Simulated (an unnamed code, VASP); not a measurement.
# One calculation of KHF2, two programs

```
K H F
1.0
    -2.78800    2.78800    3.34266
     2.78800   -2.78800    3.34266
     2.78800    2.78800   -3.34266
K H F
2 2 4
Cartesian
  0.0000 0.0000 1.6713
  0.0000 0.0000 5.0140
  0.0000 2.7880 0.0000
  2.7880 0.0000 0.0000
  0.8044 3.5924 0.0000
  1.9836 0.8044 0.0000
  1.9836 -0.8044 3.3427
  0.8044 1.9836 3.3427
```

Alike in both runs: functional r2SCAN; k mesh 8 × 8 × 8; occupations fermi-dirac, width 0.02 eV; no spin polarisation.

The unnamed code relaxed the structure, and its values are those at the end. VASP's run is a single point on that final structure, the one shown.

|  | VASP | unnamed code |
| --- | --- | --- |
| version | VASP 6.6.1 | unnamed code |
| potentials or method | VASP PAW PBE potentials, release 64 (K_sv, H, F) | PAW plane waves |
| plane-wave cutoff (eV) | 520 | 500 |
| valence electrons in the cell | 48 | 48 |

The unnamed code gave:

```
gap on the k mesh at the Fermi level (eV) : 8.09
pressure (GPa)                            : 0.7
rms of the force components (eV/Å)        : 0.000
```

Q: Which values does VASP return?

A: gap on the k mesh at the Fermi level (eV): 8.07; pressure (GPa): 0.7; rms of the force components (eV/Å): 0.033.

VASP's potentials were made for PBE, not for r2SCAN. The functional is the same, so the differences come from potentials, cutoffs and numerics. The unnamed code's warnings: stress scf threshold loose.

How long it took:

- unnamed code: 61 s of wall time on 2 threads of an Arm Neoverse V1, started by `dft run input.yaml --threads 2 --pin off --max-ram 5632MiB --backend cpu --events-out ev --progress --plain --runs-dir out`.

Each time is that of a single run on a host shared with other jobs, which can slow it. The unnamed code's time covers its whole relaxation, of 4 steps. The unnamed code was a development build.
